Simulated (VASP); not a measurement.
# Mg3ZnS4 (P1) in VASP: relaxation of cell and atoms with PBE

Aim: the relaxation of cell and atoms of Mg3ZnS4 with PBE.

Program: VASP 6.6.1. These are calculated values, not measurements. Logs are shortened: lines on timing, memory, paths and dates and some standing lists are left out, and cuts for length are marked.

## (1) The cell of the first run

The typed cell holds 8 atoms: a = 3.624 Å, b = 6.343 Å, c = 6.384 Å, α = 109.15°, β = 89.69°, γ = 88.94°.

## (2) Relaxation of cell and atoms, PBE

Input file INCAR:

```
SYSTEM = Mg3ZnS4
PREC = Accurate ; ENCUT = 840
EDIFF = 1E-7 ; ISMEAR = 0
SIGMA = 0.1 ; LREAL = .FALSE.
LASPH = .TRUE. ; NELM = 120
ALGO = Normal ; ISIF = 3
LWAVE = .FALSE. ; LCHARG = .FALSE.
GGA = PE ; IBRION = 2
NSW = 80 ; EDIFFG = -0.025
GGA_COMPAT = .FALSE. ; NELMIN = 4
```

Input file KPOINTS:

```
Automatic mesh
0
G
  4 2 2
  0 0 0
```

Input file POSCAR:

```
Mg3ZnS4
1.0
    0.0378024624     -0.0147039276      3.6240924567
    3.6702936462     -5.1725493414      0.0586162584
    3.7059687909      5.1976781602      0.0169097727
Mg Zn S
3 1 4
Direct
    0.5027043411      1.0420444234      0.5032015686
    0.4855286213      0.4646826442      1.0305470489
   -0.0487560282      0.5184871036      0.4888662738
    0.0600721327     -0.0510754209      0.0040256550
    0.0011652611      0.7605642486      0.2529726654
    0.4837722022      0.7686968862      0.7230352933
    0.5211860203      0.2517364431      0.2351837849
   -0.0056725506      0.2448636719      0.7621677102
```

Potentials or basis: VASP PAW PBE potentials, release 64 (Mg_sv, Zn, S).

Run with:

```bash
$ cat potpaw_PBE.64/Mg_sv/POTCAR potpaw_PBE.64/Zn/POTCAR potpaw_PBE.64/S/POTCAR > POTCAR
$ mpirun -np 1 vasp_std > vasp.out
```

OUTCAR:

```text
SYSTEM = Mg3ZnS4
   PREC = Accurate
   ENCUT = 840
   EDIFF = 1E-7
   ISMEAR = 0
   LREAL = .FALSE.
   LASPH = .TRUE.
   NELM = 120
   ISIF = 3
   GGA = PE
   IBRION = 2
   NSW = 80
   EDIFFG = -0.025
   NELMIN = 4

 ion  position               nearest neighbor table
   1  0.503  0.042  0.503-   7 2.49   8 2.50   8 2.51
   2  0.486  0.465  0.031-   7 2.17
   3  0.951  0.518  0.489-   6 2.44   5 2.49   7 2.50
   4  0.060  0.949  0.004-   5 2.29   6 2.33   7 2.64   7 2.77   6 2.77   8 2.80
   5  0.001  0.761  0.253-   4 2.29   3 2.49
   6  0.484  0.769  0.723-   4 2.33   3 2.44   4 2.77
   7  0.521  0.252  0.235-   2 2.17   1 2.49   3 2.50   4 2.64   4 2.77
   8  0.994  0.245  0.762-   1 2.50   1 2.51   4 2.80

  LATTYP: Found a triclinic cell.
 ALAT       =     3.6243194349
 B/A-ratio  =     2.6329700133
 C/A-ratio  =     2.2861864933
 COS(alpha) =     0.0000129295
 COS(beta)  =     0.4557970125
 COS(gamma) =     0.7472456380

  Lattice vectors:

 A1 = (  -0.0378024624,   0.0147039276,  -3.6240924567)
 A2 = (   3.5946887214,  -5.1431414862,  -7.1895686550)
 A3 = (  -7.4140648995,  -0.0104248912,  -3.6996184878)

Analysis of symmetry for initial positions (statically):
=====================================================================
 Subroutine PRICEL returns:
 Original cell was already a primitive cell.

 Routine SETGRP: Setting up the symmetry group for a
 triclinic supercell.

 Subroutine GETGRP returns: Found  1 space group operations
 (whereof  1 operations were pure point group operations)
 out of a pool of  2 trial point group operations.

The static configuration has the point symmetry C_1 .

Analysis of symmetry for dynamics (positions and initial velocities):
=====================================================================
 Subroutine PRICEL returns:
 Original cell was already a primitive cell.

 Routine SETGRP: Setting up the symmetry group for a
 triclinic supercell.

 Subroutine GETGRP returns: Found  1 space group operations
 (whereof  1 operations were pure point group operations)
 out of a pool of  2 trial point group operations.

The dynamic configuration has the point symmetry C_1 .

 Subroutine INISYM returns: Found  1 space group operations
 (whereof  1 operations are pure point group operations),
 and found     1 'primitive' translations

----------------------------------------------------------------------------------------

                                     Primitive cell

  volume of cell :     138.5911

  direct lattice vectors                    reciprocal lattice vectors
     0.037802462 -0.014703928  3.624092457    -0.002829440  0.001119597  0.275965206
     3.670293646 -5.172549341  0.058616258     0.135918683 -0.096904764 -0.001810920
     3.705968791  5.197678160  0.016909773     0.135253563  0.095960499 -0.001021475

  length of vectors
     3.624319435  6.342693277  6.383599993     0.275981982  0.166936218  0.165840246

  position of ions in fractional coordinates (direct lattice)
     0.502704341  0.042044423  0.503201569
     0.485528621  0.464682644  0.030547049
     0.951243972  0.518487104  0.488866274
     0.060072133  0.948924579  0.004025655
     0.001165261  0.760564249  0.252972665
     0.483772202  0.768696886  0.723035293
     0.521186020  0.251736443  0.235183785
     0.994327449  0.244863672  0.762167710

  ion indices of the primitive-cell ions
   primitive index   ion index
                 1           1
                 2           2
                 3           3
                 4           4
                 5           5
                 6           6
                 7           7
                 8           8

----------------------------------------------------------------------------------------

 KPOINTS: Automatic mesh

Automatic generation of k-mesh.
 Grid dimensions read from file:
 generate k-points for:    4    2    2

 Generating k-lattice:

  Cartesian coordinates                     Fractional coordinates (reciprocal lattice)
    -0.000707360  0.000279899  0.068991302     0.250000000  0.000000000  0.000000000
     0.067959341 -0.048452382 -0.000905460    -0.000000000  0.500000000 -0.000000000
     0.067626781  0.047980250 -0.000510738     0.000000000  0.000000000  0.500000000

  Length of vectors
     0.068995495  0.083468109  0.082920123

  Shift w.r.t. Gamma in fractional coordinates (k-lattice)
     0.000000000  0.000000000  0.000000000

 Subroutine IBZKPT returns following result:
 ===========================================

 Found     12 irreducible k-points:

 Following reciprocal coordinates:
            Coordinates               Weight
  0.000000  0.000000  0.000000      1.000000
  0.250000  0.000000  0.000000      2.000000
  0.500000  0.000000  0.000000      1.000000
  0.000000  0.500000 -0.000000      1.000000
  0.250000  0.500000 -0.000000      2.000000
  0.500000  0.500000 -0.000000      1.000000
  0.000000 -0.000000  0.500000      1.000000
  0.250000  0.000000  0.500000      2.000000
  0.500000 -0.000000  0.500000      1.000000
  0.000000  0.500000  0.500000      1.000000
  0.250000  0.500000  0.500000      2.000000
  0.500000  0.500000  0.500000      1.000000
   k-points           NKPTS =     12   k-points in BZ     NKDIM =     12   number of bands    NBANDS=     39
   number of dos      NEDOS =    301   number of ions     NIONS =      8
   total plane-waves  NPLWV = 129600
   dimension x,y,z NGX =    36 NGY =   60 NGZ =   60
   dimension x,y,z NGXF=    72 NGYF=  120 NGZF=  120
   ions per type =               3   1   4
   NGX,Y,Z   is equivalent  to a cutoff of  16.51, 15.73, 15.63 a.u.
   NGXF,Y,Z  is equivalent  to a cutoff of  33.03, 31.45, 31.25 a.u.
 SYSTEM =  Mg3ZnS4
   PREC   = accura    normal or accurate (medium, high low for compatibility)
   ISTART =      0    job   : 0-new  1-cont  2-samecut
   ICHARG =      2    charge: 1-file 2-atom 10-const
   ISPIN  =      1    spin polarized calculation?
   LNONCOLLINEAR =      F non collinear calculations
   LSORBIT =      F    spin-orbit coupling
   LASPH  =      T    aspherical Exc in radial PAW
   ENCUT  =  840.0 eV  61.74 Ry    7.86 a.u.   8.56 14.99 15.09*2*pi/ulx,y,z
   NELM   =    120;   NELMIN=  4; NELMDL= -5     # of ELM steps
   EDIFF  = 0.1E-06   stopping-criterion for ELM
   LREAL  =      F    real-space projection
   EDIFFG = -.3E-01   stopping-criterion for IOM
   NSW    =     80    number of steps for IOM
   IBRION =      2    ionic relax: 0-MD 1-quasi-New 2-CG
   NFREE  =      1    steps in history (QN), initial steepest desc. (CG)
   ISIF   =      3    stress and relaxation
   ISYM   =      2    0-nonsym 1-usesym 2-fastsym
   POTIM  = 0.5000    time-step for ionic-motion
   TEBEG  =    0.0;   TEEND  =   0.0 temperature during run
   PSTRESS=    0.0 pullay stress
   NELECT =      66.0000    total number of electrons
   NUPDOWN=      -1.0000    fix difference up-down
   EMIN   =  10.00;   EMAX   =-10.00  energy-range for DOS
   EFERMI =   0.00;   METHOD = LEGACY
   ISMEAR =     0;   SIGMA  =   0.10  broadening in eV -4-tet -1-fermi 0-gaus
   EFERMI_NEDOS =   21; number of points for ismear=-14 and -15
   IALGO  =     38    algorithm
   IMIX   =      4    mixing-type and parameters
     AMIX     =   0.40;   BMIX     =  1.00
     AMIX_MAG =   1.60;   BMIX_MAG =  1.00
  volume/ion in A,a.u.               =      17.32       116.91
  Fermi-wavevector in a.u.,A,eV,Ry     =   1.278432  2.415887 22.237214  1.634389
  Thomas-Fermi vector in A             =   2.410975
   LORBIT       =      0    0 simple, 1 ext, 2 COOP (PROOUT), +10 PAW based schemes
   GGA     = PE    functional components
   LHFCALC =     F    Hartree Fock is set to
   AEXX    =    0.0000 exact exchange contribution
   IVDW    =     0    specifies the selected vdW correction
   LEPSILON=     F    determine dielectric tensor
   LRPA    =     F    only Hartree local field effects (RPA)
 conjugate gradient relaxation of ions
 non-spin polarized calculation
 Gauss-broadening in eV      SIGMA  =   0.10
  energy-cutoff  :      840.00
  volume of cell :      138.59
 maximum number of plane-waves:      7684
 NGX is ok and might be reduce to    36

--------------------------------------- Ionic step        1  -------------------------------------------

 number of electron      66.0000001 magnetization

 Free energy of the ion-electron system (eV)
  ---------------------------------------------------
  ext. energy  EPLUGINS =         0.00000000
  ---------------------------------------------------
  free energy    TOTEN  =       -30.56049496 eV

  energy without entropy =      -30.56049496  energy(sigma->0) =      -30.56049496

------------------------ aborting loop because EDIFF is reached ----------------------------------------

  FORCE on cell =-STRESS in cart. coord.  units (eV):
  Direction    XX          YY          ZZ          XY          YZ          ZX
  --------------------------------------------------------------------------------------
  -------------------------------------------------------------------------------------
  Total        1.7055048      8.1369065      3.2660210      0.0966807      0.5326522     -0.9305106
  in kB       19.7164312     94.0664343     37.7567262      1.1176734      6.1577077    -10.7571366
  external PRESSURE =      50.5131972 kB  Pullay stress =       0.0000000 kB
[... 107 lines left out ...]
  FREE ENERGIE OF THE ION-ELECTRON SYSTEM (eV)
  ---------------------------------------------------
  free  energy   TOTEN  =       -31.0941762520 eV

  energy  without entropy=      -31.0941762520  energy(sigma->0) =      -31.09417625

 E-fermi :   3.7666     XC(G=0):  -9.8989

 val. band max:        3.2217978211   @ k =   0.2500   0.0000   0.0000
 cond. band min:       4.4925090376   @ k =   0.5000   0.5000   0.5000
 fundamental gap:      1.2707112164
 Fermi energy:         3.7665742087

 k-point     1 :       0.0000    0.0000    0.0000
  band No.  band energies     occupation
      1     -71.6338      2.00000
      2     -71.5236      2.00000
      3     -71.5119      2.00000
      4     -38.4006      2.00000
      5     -38.3894      2.00000
      6     -38.3873      2.00000
[... 493 lines left out ...]
     38       7.9877      0.00000
     39       8.0091      0.00000

 E-fermi :   3.9835     XC(G=0):  -9.9929

 val. band max:        3.4288402867   @ k =   0.2500   0.0000   0.0000
 cond. band min:       4.7152986010   @ k =   0.5000   0.5000   0.5000
 fundamental gap:      1.2864583143
 Fermi energy:         3.9835008473

 k-point     1 :       0.0000    0.0000    0.0000
  band No.  band energies     occupation
      1     -71.4535      2.00000
      2     -71.3001      2.00000
      3     -71.2966      2.00000
      4     -38.2215      2.00000
      5     -38.2136      2.00000
      6     -38.2004      2.00000
[... 493 lines left out ...]
     38       8.1390      0.00000
     39       8.1619      0.00000

[... ionic steps 4 to 21 ...]

--------------------------------------- Ionic step       22  -------------------------------------------

 number of electron      66.0000002 magnetization

------------------------ aborting loop because EDIFF is reached ----------------------------------------

  FORCE on cell =-STRESS in cart. coord.  units (eV):
  Direction    XX          YY          ZZ          XY          YZ          ZX
  --------------------------------------------------------------------------------------
  -------------------------------------------------------------------------------------
  Total       -0.0577311     -0.0472759     -0.1024282     -0.0085871     -0.0483988      0.0239668
  in kB       -0.6559815     -0.5371816     -1.1638611     -0.0975722     -0.5499414      0.2723273
  external PRESSURE =      -0.7856748 kB  Pullay stress =       0.0000000 kB
[... 69 lines left out ...]
  energy  without entropy=      -31.5295068684  energy(sigma->0) =      -31.52950687

--------------------------------------- Ionic step       24  -------------------------------------------

 number of electron      66.0000001 magnetization

 Free energy of the ion-electron system (eV)
  ---------------------------------------------------
  ext. energy  EPLUGINS =         0.00000000
  ---------------------------------------------------
  free energy    TOTEN  =       -31.52981336 eV

  energy without entropy =      -31.52981336  energy(sigma->0) =      -31.52981336

 E-fermi :   4.0019     XC(G=0): -10.0109

 val. band max:        3.4503225627   @ k =   0.2500   0.0000   0.0000
 cond. band min:       4.7380444434   @ k =   0.5000   0.5000   0.5000
 fundamental gap:      1.2877218807
 Fermi energy:         4.0018728525

 k-point     1 :       0.0000    0.0000    0.0000
  band No.  band energies     occupation
      1     -71.4132      2.00000
      2     -71.2547      2.00000
      3     -71.2541      2.00000
      4     -38.1808      2.00000
      5     -38.1713      2.00000
      6     -38.1624      2.00000
[... 528 lines left out ...]
  FREE ENERGIE OF THE ION-ELECTRON SYSTEM (eV)
  ---------------------------------------------------
  free  energy   TOTEN  =       -31.5298133552 eV

  energy  without entropy=      -31.5298133552  energy(sigma->0) =      -31.52981336

 reached required accuracy - stopping structural energy minimisation
```

Run time: 39 min. Hardware: 1 thread of Intel Xeon Platinum 8259CL at 2.50GHz (Skylake/Cascade Lake), shared host; peak memory 0.44 GiB.

What came out:

| Property | Result |
| --- | --- |
| Free energy | -31.5298 eV |
| Relaxed volume | 17.61 Å³/atom |
| Relaxed cell | a = 3.680 Å, b = 6.372 Å, c = 6.372 Å, α = 109.48°, β = 89.86°, γ = 89.86° |
| Space group after relaxing (to 0.1 Å) | Cmmm (No. 65) |
| Energy gained by relaxing | 121.2 meV/atom |
| Ionic steps | 24 |
| Pressure after relaxing | 0.0 GPa |
| Largest force after relaxing | 0.020 eV/Å |
| Band gap on the k mesh | 1.29 eV (least direct gap 1.48 eV) |

Forces on the atoms (eV/Å):
```
Mg  -0.005 -0.004 -0.004
Mg   0.013 -0.004 -0.005
Mg  -0.004  0.007 -0.002
Zn   0.000 -0.003  0.004
S    0.003 -0.013  0.002
S   -0.014  0.014 -0.004
S    0.011  0.000  0.005
S   -0.005  0.003  0.005
```

Step by step:
| step | energy change (eV) | largest force (eV/Å) | pressure (GPa) | volume (Å³) |
| --- | --- | --- | --- | --- |
| 1 | 0.0000 | 2.9700 | 5.05 | 138.59 |
| 2 | -0.5281 | 0.6121 | -2.55 | 149.77 |
| 3 | -0.5337 | 0.6580 | -1.86 | 148.35 |
| 4 | -0.6464 | 0.5812 | -0.49 | 144.94 |
| 5 | -0.7139 | 0.6161 | 2.32 | 139.37 |
| 6 | -0.7800 | 0.5202 | 1.70 | 139.98 |
| 7 | -0.8409 | 0.5484 | 0.59 | 141.41 |
| 8 | -0.8825 | 0.3828 | -0.26 | 142.60 |
| 9 | -0.9050 | 0.2111 | -1.37 | 144.35 |
| 10 | -0.9307 | 0.2283 | -0.16 | 141.76 |
| 11 | -0.9332 | 0.2430 | 0.40 | 140.68 |
| 12 | -0.9468 | 0.1946 | 0.35 | 140.58 |
| 13 | -0.9598 | 0.0869 | 0.37 | 140.31 |
| 14 | -0.9632 | 0.0585 | -0.41 | 141.70 |
| 15 | -0.9634 | 0.0631 | -0.26 | 141.42 |
| 16 | -0.9652 | 0.0591 | 0.05 | 140.85 |
| 17 | -0.9653 | 0.0590 | 0.08 | 140.78 |
| 18 | -0.9665 | 0.0493 | 0.04 | 140.84 |
| 19 | -0.9680 | 0.0525 | -0.07 | 141.03 |
| 20 | -0.9687 | 0.0283 | 0.12 | 140.66 |
| 21 | -0.9687 | 0.0296 | 0.13 | 140.64 |
| 22 | -0.9690 | 0.0373 | -0.08 | 141.00 |
| 23 | -0.9690 | 0.0362 | -0.06 | 140.95 |
| 24 | -0.9693 | 0.0201 | -0.02 | 140.87 |

Final structure:
```xyz
8
Lattice="0.0076 -0.0006 3.6802 3.6786 -5.2025 0.0072 3.6779 5.2038 0.0089" Properties=species:S:1:pos:R:3 pbc="T T T"
Mg    1.8435    2.6017    1.8459
Mg    5.5166    2.6028    1.8541
Mg    3.6803   -0.0011    0.0081
Zn    3.6874   -5.1984    3.6849
S     3.6764   -2.5834    0.0083
S     5.5836   -0.0027    1.8194
S     1.7827    0.0005    1.8763
S     3.6861    2.5831    3.6882
```

Levels at points of the mesh, in eV from the valence-band top:
```tsv
k point	band 31	band 32	band 33	band 34	band 35	band 36
(0.00, 0.00, 0.00)	-0.09	-0.05	-0.04	1.73	3.47	4.37
(0.50, 0.00, 0.00)	-2.18	-0.65	-0.22	3.78	5.24	5.36
(0.00, 0.50, 0.00)	-0.33	-0.14	-0.04	3.33	4.19	4.85
(0.50, 0.50, 0.00)	-1.29	-1.01	-0.89	2.80	4.05	4.44
(0.00, 0.00, 0.50)	-0.32	-0.14	-0.04	3.34	4.19	4.86
(0.50, 0.00, 0.50)	-1.30	-1.01	-0.89	2.80	4.05	4.44
(0.00, 0.50, 0.50)	-0.90	-0.64	-0.22	3.67	4.87	5.34
(0.50, 0.50, 0.50)	-0.56	-0.19	-0.19	1.29	2.80	4.39
```

Caveat: the k points lie up to 0.52 Å⁻¹ apart in the final cell.
